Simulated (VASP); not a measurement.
# Be (P6_3/mmc) in VASP: notebook

The runs below take Be through single point, relaxation of cell and atoms, with LDA.

All numbers are computed with VASP 6.6.1; they aren't measurements. Logs are shortened: lines on timing, memory, paths and dates and some standing lists are left out, and cuts for length are marked.

## (1) The cell of the first run

Symmetry: P6_3/mmc, No. 194, hexagonal system. Conventional cell: a = 2.235 Å, b = 2.235 Å, c = 3.490 Å, α = 90.00°, β = 90.00°, γ = 120.00°. Within 2.9 Å of Be (site symmetry -6m2) lie 12 Be at 2.17 to 2.24 Å.

## (2) Single point, LDA

INCAR reads:

```
ALGO = Normal
EDIFF = 1E-6
ENCUT = 600
GGA = CA
GGA_COMPAT = F
ISIF = 2
ISMEAR = 0
LASPH = T
LCHARG = F
LREAL = F
LWAVE = F
NBANDS = 9
NELM = 120
PREC = Accurate
SIGMA = 0.1
```

KPOINTS reads:

```
k-points
0
Gamma
  9 9 6
```

POSCAR reads:

```
Be
1.0
    2.2353599590      0.0000000000      0.0000000000
   -1.1176799795      1.9358785111      0.0000000000
    0.0000000000      0.0000000000      3.4898584136
Be
2
Direct
    0.3333333333      0.6666666667      0.2500000000
    0.6666666667      0.3333333333      0.7500000000
```

Potentials or basis: VASP PAW LDA potentials, release 64 (Be).

Command:

```
cat potpaw_LDA.64/Be/POTCAR > POTCAR
mpirun -np 1 vasp_std > vasp.out
```

OUTCAR:

```text
EDIFF = 1E-6
   ENCUT = 600
   GGA = CA
   ISIF = 2
   ISMEAR = 0
   LASPH = T
   LREAL = F
   NELM = 120
   PREC = Accurate

 ion  position               nearest neighbor table
   1  0.333  0.667  0.250-   2 2.17   2 2.17   2 2.17   2 2.17   2 2.17   2 2.17
   2  0.667  0.333  0.750-   1 2.17   1 2.17   1 2.17   1 2.17   1 2.17   1 2.17

  LATTYP: Found a hexagonal cell.
 ALAT       =     2.2353599590
 C/A-ratio  =     1.5612064623

  Lattice vectors:

 A1 = (   2.2353599590,   0.0000000000,   0.0000000000)
 A2 = (  -1.1176799795,   1.9358785111,   0.0000000000)
 A3 = (   0.0000000000,   0.0000000000,   3.4898584136)

Analysis of symmetry for initial positions (statically):
=====================================================================
 Subroutine PRICEL returns:
 Original cell was already a primitive cell.

 Routine SETGRP: Setting up the symmetry group for a
 hexagonal supercell.

 Subroutine GETGRP returns: Found 24 space group operations
 (whereof 12 operations were pure point group operations)
 out of a pool of 24 trial point group operations.

The static configuration has the point symmetry D_3d.
 The point group associated with its full space group is D_6h.

Analysis of symmetry for dynamics (positions and initial velocities):
=====================================================================
 Subroutine PRICEL returns:
 Original cell was already a primitive cell.

 Routine SETGRP: Setting up the symmetry group for a
 hexagonal supercell.

 Subroutine GETGRP returns: Found 24 space group operations
 (whereof 12 operations were pure point group operations)
 out of a pool of 24 trial point group operations.

The dynamic configuration has the point symmetry D_3d.
 The point group associated with its full space group is D_6h.

 Subroutine INISYM returns: Found 24 space group operations
 (whereof 12 operations are pure point group operations),
 and found     1 'primitive' translations

----------------------------------------------------------------------------------------

                                     Primitive cell

  volume of cell :      15.1020

  direct lattice vectors                    reciprocal lattice vectors
     2.235359959  0.000000000  0.000000000     0.447355244  0.258280671  0.000000000
    -1.117679980  1.935878511  0.000000000     0.000000000  0.516561341  0.000000000
     0.000000000  0.000000000  3.489858414     0.000000000  0.000000000  0.286544576

  length of vectors
     2.235359959  2.235359959  3.489858414     0.516561341  0.516561341  0.286544576

  position of ions in fractional coordinates (direct lattice)
     0.333333333  0.666666667  0.250000000
     0.666666667  0.333333333  0.750000000

  ion indices of the primitive-cell ions
   primitive index   ion index
                 1           1
                 2           2

----------------------------------------------------------------------------------------

 KPOINTS: k-points

Automatic generation of k-mesh.
 Grid dimensions read from file:
 generate k-points for:    9    9    6

 Generating k-lattice:

  Cartesian coordinates                     Fractional coordinates (reciprocal lattice)
     0.049706138  0.028697852  0.000000000     0.111111111 -0.000000000  0.000000000
     0.000000000  0.057395705  0.000000000     0.000000000  0.111111111  0.000000000
     0.000000000  0.000000000  0.047757429     0.000000000  0.000000000  0.166666667

  Length of vectors
     0.057395705  0.057395705  0.047757429

  Shift w.r.t. Gamma in fractional coordinates (k-lattice)
     0.000000000  0.000000000  0.000000000

 Subroutine IBZKPT returns following result:
 ===========================================

 Found     48 irreducible k-points:

 Following reciprocal coordinates:
            Coordinates               Weight
  0.000000  0.000000  0.000000      1.000000
  0.111111  0.000000  0.000000      6.000000
  0.222222  0.000000  0.000000      6.000000
  0.333333  0.000000  0.000000      6.000000
  0.444444  0.000000  0.000000      6.000000
  0.111111  0.111111  0.000000      6.000000
[... 16 lines left out ...]
  0.333333  0.222222  0.166667     24.000000
  0.333333  0.333333  0.166667      4.000000
 [... further k-points ...]
   k-points           NKPTS =     48   k-points in BZ     NKDIM =     48   number of bands    NBANDS=      9
   number of dos      NEDOS =    301   number of ions     NIONS =      2
   total plane-waves  NPLWV =   9072
   dimension x,y,z NGX =    18 NGY =   18 NGZ =   28
   dimension x,y,z NGXF=    36 NGYF=   36 NGZF=   56
   ions per type =               2
   NGX,Y,Z   is equivalent  to a cutoff of  13.39, 13.39, 13.34 a.u.
   NGXF,Y,Z  is equivalent  to a cutoff of  26.77, 26.77, 26.68 a.u.
 SYSTEM =  unknown system
   PREC   = accura    normal or accurate (medium, high low for compatibility)
   ISTART =      0    job   : 0-new  1-cont  2-samecut
   ICHARG =      2    charge: 1-file 2-atom 10-const
   ISPIN  =      1    spin polarized calculation?
   LNONCOLLINEAR =      F non collinear calculations
   LSORBIT =      F    spin-orbit coupling
   LASPH  =      T    aspherical Exc in radial PAW
   ENCUT  =  600.0 eV  44.10 Ry    6.64 a.u.   4.46  4.46  6.97*2*pi/ulx,y,z
   NELM   =    120;   NELMIN=  2; NELMDL= -5     # of ELM steps
   EDIFF  = 0.1E-05   stopping-criterion for ELM
   LREAL  =      F    real-space projection
   EDIFFG = 0.1E-04   stopping-criterion for IOM
   NSW    =      0    number of steps for IOM
   IBRION =     -1    ionic relax: 0-MD 1-quasi-New 2-CG
   NFREE  =      0    steps in history (QN), initial steepest desc. (CG)
   ISIF   =      2    stress and relaxation
   ISYM   =      2    0-nonsym 1-usesym 2-fastsym
   POTIM  = 0.5000    time-step for ionic-motion
   TEBEG  =    0.0;   TEEND  =   0.0 temperature during run
   PSTRESS=    0.0 pullay stress
   NELECT =       4.0000    total number of electrons
   NUPDOWN=      -1.0000    fix difference up-down
   EMIN   =  10.00;   EMAX   =-10.00  energy-range for DOS
   EFERMI =   0.00;   METHOD = LEGACY
   ISMEAR =     0;   SIGMA  =   0.10  broadening in eV -4-tet -1-fermi 0-gaus
   EFERMI_NEDOS =   21; number of points for ismear=-14 and -15
   IALGO  =     38    algorithm
   IMIX   =      4    mixing-type and parameters
     AMIX     =   0.40;   BMIX     =  1.00
     AMIX_MAG =   1.60;   BMIX_MAG =  1.00
  volume/ion in A,a.u.               =       7.55        50.96
  Fermi-wavevector in a.u.,A,eV,Ry     =   1.051357  1.986777 15.039232  1.105352
  Thomas-Fermi vector in A             =   2.186397
   LORBIT       =      0    0 simple, 1 ext, 2 COOP (PROOUT), +10 PAW based schemes
   GGA     = CA    functional components
   LHFCALC =     F    Hartree Fock is set to
   AEXX    =    0.0000 exact exchange contribution
   IVDW    =     0    specifies the selected vdW correction
   LEPSILON=     F    determine dielectric tensor
   LRPA    =     F    only Hartree local field effects (RPA)
 non-spin polarized calculation
 Gauss-broadening in eV      SIGMA  =   0.10
  energy-cutoff  :      600.00
  volume of cell :       15.10
 maximum number of plane-waves:       523
 NGX is ok and might be reduce to    18

 number of electron       4.0000000 magnetization

 Free energy of the ion-electron system (eV)
  ---------------------------------------------------
  ext. energy  EPLUGINS =         0.00000000
  ---------------------------------------------------
  free energy    TOTEN  =        -8.43644550 eV

  energy without entropy =       -8.43574846  energy(sigma->0) =       -8.43609698

 E-fermi :   6.8205     XC(G=0): -10.7730

 val. band max:        6.6404058344   @ k =   0.3333   0.1111   0.0000
 cond. band min:       6.8488762050   @ k =   0.3333   0.0000   0.0000
 fundamental gap:      0.2084703706
 Fermi energy:         6.8205180145

 k-point     1 :       0.0000    0.0000    0.0000
  band No.  band energies     occupation
      1      -4.3010      2.00000
      2       2.6237      2.00000
      3       8.6874      0.00000
      4      23.2837      0.00000
      5      23.2837      0.00000
      6      26.2594      0.00000
      7      26.2594      0.00000
      8      28.6672      0.00000
      9      35.0279      0.00000

 k-point     2 :       0.1111    0.0000    0.0000
  band No.  band energies     occupation
      1      -3.9484      2.00000
      2       3.0992      2.00000
      3       8.7476      0.00000
      4      20.8061      0.00000
      5      21.5940      0.00000
      6      26.2863      0.00000
      7      26.8718      0.00000
      8      27.8433      0.00000
      9      31.2758      0.00000

 k-point     3 :       0.2222    0.0000    0.0000
  band No.  band energies     occupation
      1      -2.8885      2.00000
      2       4.5189      2.00000
      3       8.7529      0.00000
      4      16.5094      0.00000
      5      19.2852      0.00000
      6      24.5932      0.00000
      7      25.0450      0.00000
      8      26.3055      0.00000
      9      27.8077      0.00000

 k-point     4 :       0.3333    0.0000    0.0000
  band No.  band energies     occupation
      1      -1.1291      2.00000
      2       6.8489      0.68839
      3       7.6319      0.00000
      4      13.9074      0.00000
      5      17.5849      0.00000
      6      19.6489      0.00000
      7      21.2892      0.00000
      8      25.2216      0.00000
      9      27.4765      0.00000
[... 205 lines left out ...]
 k-point    22 :       0.2222    0.2222    0.1667
  band No.  band energies     occupation
      1       0.2019      2.00000
      2       5.8421      2.00000
      3      10.7960      0.00000
      4      10.8927      0.00000
      5      14.8689      0.00000
      6      18.6533      0.00000
      7      21.3410      0.00000
      8      23.9027      0.00000
      9      26.8133      0.00000

 k-point    23 :       0.3333    0.2222    0.1667
  band No.  band energies     occupation
      1       2.6168      2.00000
      2       5.8726      2.00000
      3       8.7071      0.00000
      4      11.5592      0.00000
      5      13.3366      0.00000
      6      16.3273      0.00000
      7      21.2788      0.00000
      8      22.4912      0.00000
      9      24.8911      0.00000

 k-point    24 :       0.3333    0.3333    0.1667
  band No.  band energies     occupation
      1       4.8542      2.00000
      2       6.0589      2.00000
      3       6.0589      2.00000
      4      12.3664      0.00000
      5      13.9563      0.00000
      6      13.9563      0.00000
      7      22.2622      0.00000
      8      22.3537      0.00000
      9      22.3537      0.00000

 [... further k-points ...]

------------------------ aborting loop because EDIFF is reached ----------------------------------------

  FORCE on cell =-STRESS in cart. coord.  units (eV):
  Direction    XX          YY          ZZ          XY          YZ          ZX
  --------------------------------------------------------------------------------------
  -------------------------------------------------------------------------------------
  Total        0.0364512      0.0364512      0.0666449      0.0000000     -0.0000000      0.0000000
  in kB        3.8671317      3.8671317      7.0703991      0.0000000     -0.0000000      0.0000000
  external PRESSURE =       4.9348875 kB  Pullay stress =       0.0000000 kB

 VOLUME and BASIS-vectors are now :
 -----------------------------------------------------------------------------
  energy-cutoff  :      600.00
  volume of cell :       15.10
      direct lattice vectors                 reciprocal lattice vectors
     2.235359959  0.000000000  0.000000000     0.447355244  0.258280671  0.000000000
    -1.117679980  1.935878511  0.000000000     0.000000000  0.516561341  0.000000000
     0.000000000  0.000000000  3.489858414     0.000000000  0.000000000  0.286544576

 POSITION                                       TOTAL-FORCE (eV/Angst)
 -----------------------------------------------------------------------------------
     -0.00000      1.29059      0.87246         0.000000      0.000000      0.000000
      1.11768      0.64529      2.61739        -0.000000      0.000000      0.000000
 -----------------------------------------------------------------------------------
    total drift:                                0.000000     -0.000000      0.000000

  FREE ENERGIE OF THE ION-ELECTRON SYSTEM (eV)
  ---------------------------------------------------
  free  energy   TOTEN  =        -8.4364455022 eV

  energy  without entropy=       -8.4357484551  energy(sigma->0) =       -8.43609698
```

It took 8.8 s on 1 thread of Intel Xeon 8259CL, shared host; peak memory 0.12 GiB.

Results:

```
Free energy            : -8.4364 eV
Pressure               : 0.5 GPa
Band gap on the k mesh : zero (bands 2 and 3 overlap by 2.28 eV)
```

Stress tensor (GPa, compression positive):
```
0.39 0.00 0.00
0.00 0.39 0.00
0.00 0.00 0.71
```

Levels at points of the mesh, in eV from the Fermi level:
```tsv
k point	band 1	band 2	band 3	band 4	band 5	band 6	band 7
(0.00, 0.00, 0.00)	-11.12	-4.20	1.87	16.46	16.46	19.44	19.44
(0.00, 0.00, 0.50)	-8.94	-8.94	11.64	11.64	18.18	18.18	18.18
```

Caveat: the k points lie up to 0.36 Å⁻¹ apart, too coarse for converged energies and pressures of a metal.

## (3) Single point, LDA

INCAR reads:

```
SYSTEM = Be
PREC = Accurate ; ENCUT = 600
EDIFF = 1E-6 ; ISMEAR = 0
SIGMA = 0.1 ; LREAL = .FALSE.
LASPH = .TRUE. ; NELM = 120
ALGO = Normal ; ISIF = 2
LWAVE = .FALSE. ; LCHARG = .FALSE.
NBANDS = 9 ; GGA_COMPAT = .FALSE.
```

KPOINTS reads:

```
regular mesh
0
G
  21 21 12
  0 0 0
```

POSCAR reads:

```
Be
1.0
    2.2260142942      0.0000000000      0.0000000000
   -1.1130071471      1.9277849279      0.0000000000
    0.0000000000      0.0000000000      3.5160016976
Be
2
Direct
    0.3333333333      0.6666666667      0.2500000000
    0.6666666667      0.3333333333      0.7500000000
```

Potentials or basis: VASP PAW LDA potentials, release 64 (Be).

Command:

```
cat potpaw_LDA.64/Be/POTCAR > POTCAR
mpirun -np 1 vasp_std > vasp.out
```

Run time: 51 s. Hardware: 1 thread of Intel Xeon 8259CL, shared host; peak memory 0.15 GiB.

The run converged. Its results:

| Item | Value |
| --- | --- |
| Free energy | -8.4165 eV |
| Pressure | 0.5 GPa |
| Band gap on the k mesh | zero (bands 2 and 3 overlap by 2.12 eV) |

Levels at points of the mesh, in eV from the Fermi level:
| k point | band 1 | band 2 | band 3 | band 4 | band 5 | band 6 | band 7 |
| --- | --- | --- | --- | --- | --- | --- | --- |
| (0.00, 0.00, 0.00) | -11.49 | -4.68 | 1.30 | 16.35 | 16.35 | 19.26 | 19.26 |
| (0.00, 0.00, 0.50) | -9.34 | -9.34 | 10.93 | 10.93 | 18.02 | 18.02 | 18.02 |

## (4) Relaxation of cell and atoms, LDA

INCAR reads:

```
PREC     = Accurate       # precision mode
ENCUT    = 600            # plane-wave cutoff, eV
EDIFF    = 1E-7           # SCF threshold, eV
ISMEAR   = 0              # smearing method
SIGMA    = 0.1            # smearing width, eV
LREAL    = F              # projectors in reciprocal space
LASPH    = T              # aspherical terms in the spheres
NELM     = 120            # most SCF steps
ALGO     = Normal         # electronic algorithm
ISIF     = 3              # what is computed and relaxed
LWAVE    = F              # write WAVECAR
LCHARG   = F              # write CHGCAR
IBRION   = 2              # ionic algorithm
NSW      = 100            # ionic steps
EDIFFG   = -0.002         # ionic threshold
GGA_COMPAT= F            
NELMIN   = 4
```

KPOINTS reads:

```
Automatic mesh
0
Gamma
  21 21 12
```

POSCAR reads:

```
Be
1.0
    2.2353599590      0.0000000000      0.0000000000
   -1.1176799795      1.9358785111      0.0000000000
    0.0000000000      0.0000000000      3.4898584136
Be
2
Direct
    0.3333333333      0.6666666667      0.2500000000
    0.6666666667      0.3333333333      0.7500000000
```

Command:

```
cat potpaw_LDA.64/Be/POTCAR > POTCAR
mpirun -np 1 vasp_std > vasp.out
```

Run time: 76 s. Hardware: 1 thread of Intel Xeon 8259CL, shared host; peak memory 0.14 GiB.

The run converged. Its results:

| Quantity | Value |
| --- | --- |
| Free energy | -8.4166 eV |
| Relaxed volume | 7.57 Å³/atom |
| Relaxed cell | a = 2.229 Å, b = 2.229 Å, c = 3.520 Å, α = 90.00°, β = 90.00°, γ = 120.00° |
| Space group after relaxing (to 0.1 Å) | P6_3/mmc (No. 194) |
| Energy gained by relaxing | 0.8 meV/atom |
| Ionic steps | 4 |
| Pressure after relaxing | 0.0 GPa |
| Band gap on the k mesh | zero (bands 2 and 3 overlap by 2.11 eV) |

Step by step:
| step | energy change (eV) | largest force (eV/Å) | pressure (GPa) | volume (Å³) |
| --- | --- | --- | --- | --- |
| 1 | 0.0000 | 0.0000 | 0.53 | 15.10 |
| 2 | -0.0016 | 0.0000 | -0.07 | 15.16 |
| 3 | -0.0016 | 0.0000 | -0.16 | 15.16 |
| 4 | -0.0017 | 0.0000 | -0.02 | 15.15 |

Final structure:
```xyz
2
Lattice="2.2291 0.0000 0.0000 -1.1145 1.9304 0.0000 0.0000 0.0000 3.5203" Properties=species:S:1:pos:R:3 pbc="T T T"
Be    0.0000    1.2869    0.8801
Be    1.1145    0.6435    2.6402
```

Levels at points of the mesh, in eV from the Fermi level:
| k point | band 1 | band 2 | band 3 | band 4 | band 5 | band 6 |
| --- | --- | --- | --- | --- | --- | --- |
| (0.00, 0.00, 0.00) | -11.47 | -4.66 | 1.29 | 16.30 | 16.30 | 19.20 |
| (0.00, 0.00, 0.50) | -9.32 | -9.32 | 10.90 | 10.90 | 17.96 | 17.96 |

## (5) The runs side by side

| task | cell | k mesh | gap on the mesh (eV) | pressure (GPa) |
| --- | --- | --- | --- | --- |
| single point | a = 2.235, b = 2.235, c = 3.490 Å, angles 90.0, 90.0, 120.0°, 2 atoms | 9 × 9 × 6 | none | 0.5 |
| single point | a = 2.226, b = 2.226, c = 3.516 Å, angles 90.0, 90.0, 120.0°, 2 atoms | 21 × 21 × 12 | none | 0.5 |
| relaxation of cell and atoms | relaxed from a = 2.235, b = 2.235, c = 3.490 Å, angles 90.0, 90.0, 120.0°, 2 atoms | 21 × 21 × 12 | none | 0.0 |

Alike in all rows: level LDA; potentials or basis VASP PAW LDA potentials, release 64 (Be); no spin polarisation; cutoff (eV) 600; smearing gaussian 0.1 eV.

Caveats: some runs use coarse meshes.

Absolute energies hang on the potentials; compare differences alone.

The gap in the log of VASP goes by the Fermi energy; the results here count the filled bands.